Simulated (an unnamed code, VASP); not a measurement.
## MgSnN in VASP and in the unnamed code

Contents of INCAR:

```
SYSTEM = MgSnN
PREC = Accurate
ENCUT = 600
EDIFF = 1E-6
ISMEAR = 0
SIGMA = 0.2
LREAL = .False.
LASPH = .True.
NELM = 60
ALGO = Normal
ISIF = 3
LWAVE = .False.
LCHARG = .False.
GGA = PE
IBRION = 2
NSW = 80
EDIFFG = -0.025
```

File KPOINTS:

```
regular mesh
0
Gamma
  8 4 4
  0 0 0
```

Contents of POSCAR:

```
MgSnN
1.0
   -3.1849483926      0.0496823627     -0.0029414073
   -0.0045202837      0.0050343768     -4.7136588055
    0.0993647253     -6.2830169545      0.0065518685
Mg Sn N
2 2 2
Direct
    0.0010641104     -0.0167709560      0.5022165273
   -0.0097787916      0.0100139328     -0.0041857928
    0.4918177746      0.5065846837      0.7479007518
    0.5143719892      0.4960498775      0.2457411098
    0.4890677231      0.0124730599      0.7519275352
    0.5134571942     -0.0083505978      0.2563998687
```

Input for the unnamed code:

```yaml
crystal:
  lattice:
    - [-3.1849483926, 0.0496823627, -0.0029414073]
    - [-0.0045202837, 0.0050343768, -4.7136588055]
    - [0.0993647253, -6.2830169545, 0.0065518685]
  atoms:
    - { symbol: Mg, position: [0.0010641104, -0.016770956, 0.5022165273] }
    - { symbol: Mg, position: [-0.0097787916, 0.0100139328, -0.0041857928] }
    - { symbol: Sn, position: [0.4918177746, 0.5065846837, 0.7479007518] }
    - { symbol: Sn, position: [0.5143719892, 0.4960498775, 0.2457411098] }
    - { symbol: "N", position: [0.4890677231, 0.0124730599, 0.7519275352] }
    - { symbol: "N", position: [0.5134571942, -0.0083505978, 0.2563998687] }
basis:
  ecutwfc: 420
kpoints:
  mp_grid: { grid: [8, 4, 4] }
hamiltonian:
  xc: pbe
scf:
  occupations: { method: gaussian, width: 0.2 }
  lower_state_search: "off"
output:
  forces: true
  stress: true
  eigenvalues: true
relax:
  adjacent_minimum: "off"
  f_tol: 0.025
  max_steps: 60
  cell: { stress_tol: 0.25 }
```

Change from the starting cell: cell x2, atoms moved at random (sigma 0.05 Å) and cell strained at random (1.5 %), then relaxed without symmetry.

Alike in both runs: task relaxation of cell and atoms; functional PBE; k mesh 8 × 4 × 4; occupations gaussian, width 0.2 eV; no spin polarisation.

|  | VASP | unnamed code |
| --- | --- | --- |
| version | VASP 6.6.1 | unnamed code |
| potentials or method | VASP PAW PBE potentials, release 64 (Mg, Sn_d, N), cutoff 600 eV | scalar-relativistic, plane waves, PAW |
| valence electrons in the cell | 42 | 58 |

```csv
,VASP,unnamed code,unnamed code less VASP
"gap on the k mesh at the Fermi level, each at its own relaxed structure (eV)",none,none,-
relaxed volume (Å³/atom),15.48,15.51,+0.031
relaxed cell length with the largest relative difference (Å),6.216,6.228,+0.0118
```

A gap of «none» marks a metal or a gap that the smearing closes. VASP's potentials hold 42 valence electrons a cell and the unnamed code's 58, so a difference there can come from the potentials and not from the codes.

Cost of the runs:

- unnamed code: 81 s of wall time on 1 thread of an Arm Neoverse V2, started by `dft run input.yaml --threads 1 --pin off --max-ram 2560MiB --backend cpu --events-out ev --progress --plain --runs-dir out`.

Each time is that of a single run on a host shared with other jobs, which can slow it. The unnamed code's time covers its whole relaxation, of 4 steps. The unnamed code was a development build.
